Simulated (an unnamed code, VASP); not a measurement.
# One calculation of FeCo, two programs

INCAR

```
PREC = Accurate ; ENCUT = 600
EDIFF = 1E-6 ; ISMEAR = 0
SIGMA = 0.15 ; LREAL = F
LASPH = T ; NELM = 120
ALGO = Normal ; ISIF = 2
LWAVE = F ; LCHARG = F
GGA = PS ; NBANDS = 16
GGA_COMPAT = F
```

File KPOINTS:

```
Automatic mesh
0
Gamma
  18 18 18
```

POSCAR

```
FeCo
1.0
    2.6832062317      0.0000000000      0.0000000000
    0.0000000000      2.6832062317      0.0000000000
    0.0000000000      0.0000000000      2.6832062317
Fe Co
1 1
Direct
    0.5000000000      0.5000000000      0.5000000000
    0.0000000000      0.0000000000      0.0000000000
```

Input for the unnamed code:

```yaml
crystal:
  lattice:
    - [2.6832062317, 0.0, 0.0]
    - [0.0, 2.6832062317, 0.0]
    - [0.0, 0.0, 2.6832062317]
  atoms:
    - { symbol: Fe, position: [0.5, 0.5, 0.5] }
    - { symbol: Co, position: [0.0, 0.0, 0.0] }
basis:
  ecutwfc: 520.0
kpoints:
  mp_grid: { grid: [18, 18, 18] }
hamiltonian:
  xc: pbesol
  pseudopotentials: { kind: paw, paw: { folder: soft_1 } }
scf:
  occupations: { method: gaussian, width: 0.15 }
  lower_state_search: "off"
output:
  forces: true
  stress: true
  eigenvalues: true
```

Alike in both runs: task single point; functional PBEsol; k mesh 18 × 18 × 18; occupations gaussian, width 0.15 eV; no spin polarisation.

|  | VASP | unnamed code |
| --- | --- | --- |
| version | VASP 6.6.1 | unnamed code |
| potentials or method | VASP PAW PBE potentials, release 64 (Fe, Co) | scalar-relativistic, plane waves, PAW |
| plane-wave cutoff (eV) | 600 | 520 |
| valence electrons in the cell | 17 | 33 |

```tsv
	VASP	unnamed code	unnamed code less VASP
gap on the k mesh at the Fermi level (eV)	none	none	-
pressure (GPa)	13.5	14.4	+0.91
```

VASP's potentials were made for PBE, not for PBEsol, and the unnamed code warns of the same on its side. A gap of «none» marks a metal or a gap that the smearing closes. The functional is the same, so the differences come from potentials, cutoffs and numerics. VASP's potentials hold 17 valence electrons a cell and the unnamed code's 33, so a difference there can come from the potentials and not from the codes.

Run times:

|  | unnamed code | VASP |
| --- | --- | --- |
| wall time | 5.6 s | not given |
| run on | 2 threads | 1 core |
| processor | Arm Neoverse N1 | Intel Xeon 8259CL |
| launch command | `dft run input.yaml --threads 2 --pin off --max-ram 4096MiB --backend cpu --events-out ev --progress --plain --runs-dir out` | `mpirun -np 1 vasp_std > vasp.out` |

Each time is that of a single run on a shared host, so it is rough. A run may also have computed things that aren't shown. The unnamed code was a development build.
